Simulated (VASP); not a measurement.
Wanted: the native input for a VASP 6.6.1 run.

| Property | Result |
| --- | --- |
| Task | single point |
| Functional | PBE |
| Dispersion | D3(BJ) |
| Potentials or basis | VASP PAW PBE potentials, release 64 (Al, N) |
| Cutoff | 520 eV |
| k mesh | 9 × 9 × 1 |
| Occupations | gaussian, width 0.05 eV |
| Spin | no spin polarisation |
| Dipole correction | yes |
| Further INCAR settings | ALGO = Normal; EDIFF = 1e-06; NBANDS = 16; NELMDL = -8 |

The structure of AlN lies in POSCAR:

```
AlN
1.0
    3.1210850460      0.0000000000      0.0000000000
   -1.5605425230      2.7029389372      0.0000000000
    0.0000000000      0.0000000000     17.5000000000
Al N
2 2
Direct
    0.3333333333      0.6666666667      0.2571428571
    0.3333333333      0.6666666667      0.4725714286
    0.6666666667      0.3333333333      0.2571428571
    0.6666666667      0.3333333333      0.4725714286
```

The input as run:

INCAR

```
SYSTEM = AlN
PREC     = Accurate       ! precision mode
ENCUT    = 520            ! plane-wave cutoff, eV
EDIFF    = 1E-6           ! SCF threshold, eV
ISMEAR   = 0              ! smearing method
SIGMA    = 0.05           ! smearing width, eV
LREAL    = .False.        ! projectors in reciprocal space
LASPH    = .True.         ! aspherical terms in the spheres
NELM     = 120            ! most SCF steps
ALGO     = Normal         ! electronic algorithm
ISIF     = 2              ! what is computed and relaxed
LWAVE    = .False.        ! write WAVECAR
LCHARG   = .False.        ! write CHGCAR
LDIPOL   = .True.       
IDIPOL   = 3            
DIPOL    = 0.5 0.5 0.365
GGA      = PE             ! functional
IVDW     = 12             ! dispersion correction
NBANDS   = 16             ! bands
GGA_COMPAT= .False.      
NELMDL   = -8
```

KPOINTS

```
regular mesh
0
Gamma
  9 9 1
  0 0 0
```

Potentials or basis: VASP PAW PBE potentials, release 64 (Al, N).

The run is started by

```console
$ cat potpaw_PBE.64/Al/POTCAR potpaw_PBE.64/N/POTCAR > POTCAR
$ mpirun -np 1 vasp_std > vasp.out
```

It gave:

```json
{
  "Largest force": "0.062 eV/Å",
  "Band gap on the k mesh": "2.27 eV (least direct gap 3.20 eV)",
  "Dispersion energy per atom": "-0.129 eV"
}
```

It took 95 s on 1 thread of Intel Xeon 8481C, on a shared host, peak memory 0.27 GiB.
